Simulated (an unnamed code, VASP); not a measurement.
## TiSe3: VASP beside the unnamed code

```
Ti Se
1.0
     5.62636    0.00000    0.00000
    -2.81318    4.87257    0.00000
     0.00000    0.00000    3.51852
Ti Se
1 3
Direct
  0.00000 0.00000 0.50000
  0.66819 0.00000 0.00000
  0.00000 0.66819 0.00000
  0.33181 0.33181 0.00000
```

Alike in both runs: functional PBE; k mesh 6 × 6 × 4; occupations gaussian, width 0.1 eV; collinear spin.

The unnamed code relaxed the structure, and its values are those at the end. VASP's run is a single point on that final structure, the one shown.

|  | VASP | unnamed code |
| --- | --- | --- |
| version | VASP 6.6.1 | unnamed code |
| potentials or method | VASP PAW PBE potentials, release 64 (Ti_sv, Se) | scalar-relativistic, plane waves, PAW |
| plane-wave cutoff (eV) | 520 | 420 |
| valence electrons in the cell | 30 | 60 |

VASP gave:

- gap on the k mesh at the Fermi level (eV): none
- pressure (GPa): 0.2
- rms of the force components (eV/Å): 0.005
- net moment per atom (μB): 0.00

Task: Which values does the unnamed code return?

Result: gap on the k mesh at the Fermi level (eV): none; pressure (GPa): 0.1; rms of the force components (eV/Å): 0.001; net moment per atom (μB): 0.00.

A gap of «none» marks a metal or a gap that the smearing closes. With one functional, cell and mesh, what is left measures potentials, basis and numerics. VASP's potentials hold 30 valence electrons a cell and the unnamed code's 60, so a difference there can come from the potentials and not from the codes. The unnamed code's warnings: seeded moment not kept.

The k mesh is coarse, so the values compare programs but aren't converged.

Time and hardware:

|  | VASP | unnamed code |
| --- | --- | --- |
| wall time | not given | 9.8 min |
| run on | 1 core | 1 thread |
| processor | Intel Xeon Platinum 8488C (Sapphire Rapids) | Intel Xeon at 2.5 GHz (Skylake/Cascade Lake) |
| launch command | `mpirun -np 1 vasp_std > vasp.out` | `dft run input.yaml --threads 1 --pin off --max-ram 2560MiB --backend cpu --events-out ev --progress --plain --runs-dir out` |

Each time is that of a single run on a shared host, so it is rough. The unnamed code's time covers its whole relaxation, of 16 steps. The unnamed code was a development build.
